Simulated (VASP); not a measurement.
# BN (R3m) in VASP: vibrations by perturbation theory with LDA

Aim: the vibrations by perturbation theory of BN with LDA.

Program: VASP 6.6.1. These are calculated values, not measurements. Logs are shortened: lines on timing, memory, paths and dates and some standing lists are left out, and cuts for length are marked.

## (1) The cell of the first run

Symmetry: R3m, No. 160, trigonal system. Conventional cell: a = 2.489 Å, b = 2.489 Å, c = 9.673 Å, α = 90.00°, β = 90.00°, γ = 120.00°. Within 1.9 Å of B (site symmetry 3m) lie 3 N at 1.44 Å. Within 1.9 Å of N (site symmetry 3m) lie 3 B at 1.44 Å.

## (2) Vibrations by perturbation theory, LDA

Contents of INCAR:

```
PREC = Accurate ; ENCUT = 600
EDIFF = 1E-8 ; ISMEAR = 0
SIGMA = 0.01 ; LREAL = False
LASPH = True ; NELM = 120
ALGO = Normal ; ISIF = 2
LWAVE = False ; LCHARG = False
GGA = CA ; IBRION = 8
NSW = 1 ; GGA_COMPAT = False
```

Contents of KPOINTS:

```
Automatic mesh
0
Gamma
  12 12 12
```

Contents of POSCAR:

```
BN
1.0
    1.2443010429      0.7183975420      3.2243181152
   -1.2443010429      0.7183975420      3.2243181152
    0.0000000000     -1.4367950841      3.2243181152
B N
1 1
Direct
    0.9997390147      0.9997390147      0.9997390147
    0.3326939853      0.3326939853      0.3326939853
```

Potentials or basis: VASP PAW LDA potentials, release 64 (B, N).

On the command line:

```
> cat potpaw_LDA.64/B/POTCAR potpaw_LDA.64/N/POTCAR > POTCAR
> mpirun -np 1 vasp_std > vasp.out
```

OUTCAR:

```text
PREC = Accurate
   ENCUT = 600
   EDIFF = 1E-8
   ISMEAR = 0
   LREAL = False
   LASPH = True
   NELM = 120
   ISIF = 2
   GGA = CA
   IBRION = 8
   NSW = 1

 ion  position               nearest neighbor table
   1  1.000  1.000  1.000-   2 1.44   2 1.44   2 1.44
   2  0.333  0.333  0.333-   1 1.44   1 1.44   1 1.44

  LATTYP: Found a trigonal (rhomboedric) cell.
 ALAT       =     3.5299585581
 COS(alpha) =     0.7514912343

  Lattice vectors:

 A1 = (   1.2443010429,   0.7183975420,   3.2243181152)
 A2 = (  -1.2443010429,   0.7183975420,   3.2243181152)
 A3 = (   0.0000000000,  -1.4367950841,   3.2243181152)

Analysis of symmetry for initial positions (statically):
=====================================================================
 Subroutine PRICEL returns:
 Original cell was already a primitive cell.

 Routine SETGRP: Setting up the symmetry group for a
 trigonal (rhombohedral) supercell.

 Subroutine GETGRP returns: Found  6 space group operations
 (whereof  6 operations were pure point group operations)
 out of a pool of 12 trial point group operations.

The static configuration has the point symmetry C_3v.

Analysis of symmetry for dynamics (positions and initial velocities):
=====================================================================
 Subroutine PRICEL returns:
 Original cell was already a primitive cell.

 Routine SETGRP: Setting up the symmetry group for a
 trigonal (rhombohedral) supercell.

 Subroutine GETGRP returns: Found  6 space group operations
 (whereof  6 operations were pure point group operations)
 out of a pool of 12 trial point group operations.

The dynamic configuration has the point symmetry C_3v.

 Subroutine INISYM returns: Found  6 space group operations
 (whereof  6 operations are pure point group operations),
 and found     1 'primitive' translations

----------------------------------------------------------------------------------------

                                     Primitive cell

  volume of cell :      17.2934

  direct lattice vectors                    reciprocal lattice vectors
     1.244301043  0.718397542  3.224318115     0.401832019  0.231997824  0.103381032
    -1.244301043  0.718397542  3.224318115    -0.401832019  0.231997824  0.103381032
     0.000000000 -1.436795084  3.224318115     0.000000000 -0.463995648  0.103381032

  length of vectors
     3.529958558  3.529958558  3.529958558     0.475373116  0.475373116  0.475373116

  position of ions in fractional coordinates (direct lattice)
     0.999739015  0.999739015  0.999739015
     0.332693985  0.332693985  0.332693985

  ion indices of the primitive-cell ions
   primitive index   ion index
                 1           1
                 2           2

----------------------------------------------------------------------------------------

 KPOINTS: Automatic mesh

Automatic generation of k-mesh.
 Grid dimensions read from file:
 generate k-points for:   12   12   12

 Generating k-lattice:

  Cartesian coordinates                     Fractional coordinates (reciprocal lattice)
     0.033486002  0.019333152  0.008615086     0.083333333  0.000000000  0.000000000
    -0.033486002  0.019333152  0.008615086     0.000000000  0.083333333  0.000000000
     0.000000000 -0.038666304  0.008615086    -0.000000000 -0.000000000  0.083333333

  Length of vectors
     0.039614426  0.039614426  0.039614426

  Shift w.r.t. Gamma in fractional coordinates (k-lattice)
     0.000000000  0.000000000  0.000000000
[... 73 lines left out ...]
  Fermi-wavevector in a.u.,A,eV,Ry     =   1.266130  2.392639 21.811303  1.603086
  Thomas-Fermi vector in A             =   2.399347
   LORBIT       =      0    0 simple, 1 ext, 2 COOP (PROOUT), +10 PAW based schemes
   GGA     = CA    functional components
   LHFCALC =     F    Hartree Fock is set to
   AEXX    =    0.0000 exact exchange contribution
   IVDW    =     0    specifies the selected vdW correction
   LEPSILON=     F    determine dielectric tensor
   LRPA    =     F    only Hartree local field effects (RPA)
 non-spin polarized calculation
 Gauss-broadening in eV      SIGMA  =   0.01
  energy-cutoff  :      600.00
  volume of cell :       17.29
 maximum number of plane-waves:       592
   NGX = 15   NGY = 15   NGZ = 15

--------------------------------------- Ionic step        1  -------------------------------------------

 number of electron       8.0000000 magnetization

 Free energy of the ion-electron system (eV)
  ---------------------------------------------------
  ext. energy  EPLUGINS =         0.00000000
  ---------------------------------------------------
  free energy    TOTEN  =       -19.29399955 eV

  energy without entropy =      -19.29399955  energy(sigma->0) =      -19.29399955

 E-fermi :   2.5822     XC(G=0): -10.7493

 val. band max:        2.4500646384   @ k =  -0.3333   0.2500   0.0000
 cond. band min:       6.4698029296   @ k =   0.5000   0.5000   0.0000
 fundamental gap:      4.0197382913
 Fermi energy:         2.5821537891

 k-point     1 :       0.0000    0.0000    0.0000
  band No.  band energies     occupation
      1     -15.2661      2.00000
      2      -1.5776      2.00000
      3       1.1816      2.00000
      4       1.1816      2.00000
      5       7.6040      0.00000
      6      14.1667      0.00000
      7      14.1667      0.00000
      8      15.6893      0.00000
[... 243 lines left out ...]
 k-point    24 :      -0.4167    0.1667    0.0000
  band No.  band energies     occupation
      1     -11.6855      2.00000
      2      -6.2139      2.00000
      3      -2.9614      2.00000
      4       2.1645      2.00000
      5       7.5777      0.00000
      6      13.9960      0.00000
      7      16.0152      0.00000
      8      16.8330      0.00000

 [... further k-points ...]
[... 5 lines left out ...]
  --------------------------------------------------------------------------------------
  -------------------------------------------------------------------------------------
  Total        0.0611031      0.0611031     -0.0249737      0.0000000      0.0000000      0.0000000
  in kB        5.6610123      5.6610123     -2.3137394      0.0000000      0.0000000      0.0000000
  external PRESSURE =       3.0027617 kB  Pullay stress =       0.0000000 kB

 VOLUME and BASIS-vectors are now :
 -----------------------------------------------------------------------------
  energy-cutoff  :      600.00
  volume of cell :       17.29
      direct lattice vectors                 reciprocal lattice vectors
     1.244301043  0.718397542  3.224318115     0.401832019  0.231997824  0.103381032
    -1.244301043  0.718397542  3.224318115    -0.401832019  0.231997824  0.103381032
     0.000000000 -1.436795084  3.224318115     0.000000000 -0.463995648  0.103381032

 POSITION                                       TOTAL-FORCE (eV/Angst)
 -----------------------------------------------------------------------------------
      0.00000     -0.00000      9.67043         0.000000     -0.000000      0.000687
      0.00000     -0.00000      3.21813         0.000000      0.000000     -0.000687
 -----------------------------------------------------------------------------------
    total drift:                                0.000000      0.000000      0.000025

  FREE ENERGIE OF THE ION-ELECTRON SYSTEM (eV)
  ---------------------------------------------------
  free  energy   TOTEN  =       -19.2939995502 eV

  energy  without entropy=      -19.2939995502  energy(sigma->0) =      -19.29399955

[... ionic steps 2 to 3 ...]

--------------------------------------- Ionic step        4  -------------------------------------------

------------------------ aborting loop because EDIFF is reached ----------------------------------------
[... 11 lines left out ...]
[... ionic steps 8 to 8 ...]

--------------------------------------- Ionic step        9  -------------------------------------------

 Free energy of the ion-electron system (eV)
  ---------------------------------------------------
  ---------------------------------------------------
  free energy    TOTEN  =        -0.24223737 eV

  energy without entropy =       -0.24223737

------------------------ aborting loop because EDIFF is reached ----------------------------------------

 INTERNAL STRAIN TENSOR  FOR ION    2  DIRECTION 3   (eV/Angst):
 -----------------------------------------------------------------------------
    -0.12759  0.00000 -0.00000
     0.00000 -0.12759 -0.00000
     0.00000 -0.00000  0.59368

 INTERNAL STRAIN TENSOR FOR ION    2 for displacements in x,y,z  (eV/Angst):
          X           Y           Z          XY          YZ          ZX
  --------------------------------------------------------------------------------
  x     0.00000    -0.00000     0.00000    13.56765     0.00000     0.07130
  y    13.56765   -13.56765    -0.00000     0.00000    -0.03951     0.00000
  z    -0.12759    -0.12759     0.59368     0.00000    -0.00000     0.00000

 SECOND DERIVATIVES (NOT SYMMETRIZED)
 ------------------------------------
               1X          1Y          1Z          2X          2Y          2Z
  1X   -43.029966    0.000000    0.000000   43.029966    0.000000   -0.000000
  1Y     0.000000  -43.029966    0.000000   -0.000000   43.029966   -0.000000
  1Z     0.000000    0.000000  -12.881362    0.000000   -0.000000   12.881362
  2X    43.036611   -0.000000    0.000000  -43.036611    0.000000    0.000000
  2Y     0.000000   43.036611   -0.000000    0.000000  -43.036611    0.000000
  2Z     0.000000   -0.000000   12.881210    0.000000    0.000000  -12.881210

 Eigenvectors and eigenvalues of the dynamical matrix
 ----------------------------------------------------

   1 f  =   41.521139 THz   260.885013 2PiTHz 1384.996131 cm-1   171.717558 meV
             X         Y         Z           dx          dy          dz
      0.000000 -0.000000  9.670430     0.751163   -0.000000    0.000000
      0.000000 -0.000000  3.218134    -0.660117    0.000000    0.000000
[... 21 lines left out ...]
   6 f/i=    0.001590 THz     0.009989 2PiTHz    0.053029 cm-1     0.006575 meV
             X         Y         Z           dx          dy          dz
      0.000000 -0.000000  9.670430    -0.509069   -0.420242    0.000000
      0.000000 -0.000000  3.218134    -0.579281   -0.478204    0.000000

--------------------------------------------------------------------------------------------------------

 ELASTIC MODULI CONTR FROM IONIC RELAXATION (kBar)
 Direction    XX          YY          ZZ          XY          YZ          ZX
 --------------------------------------------------------------------------------
 XX        -394.5961    394.3666      0.5339      0.0000      0.5528      0.0000
 YY         394.3666   -394.5961      0.5339     -0.0000     -0.5528     -0.0000
 ZZ           0.5339      0.5339     -2.4838      0.0000      0.0000      0.0000
 XY           0.0000     -0.0000      0.0000   -394.4813     -0.0000     -1.2553
 YZ           0.5528     -0.5528      0.0000     -0.0000     -0.0008     -0.0000
 ZX           0.0000     -0.0000      0.0000     -1.2553     -0.0000     -0.0040
 --------------------------------------------------------------------------------
```

Wall time 18 min (1 thread of Intel Xeon 8259CL, shared host); peak memory 0.48 GiB.

Results:

```yaml
Highest_phonon_frequency_at_Γ_LO-TO_splitting_left_out: 1385 cm⁻¹
```

Phonon frequencies in cm⁻¹ (negative: imaginary):
| q point | frequencies |
| --- | --- |
| (0.000, 0.000, 0.000) | 0 0 0 758 1385 1385 |
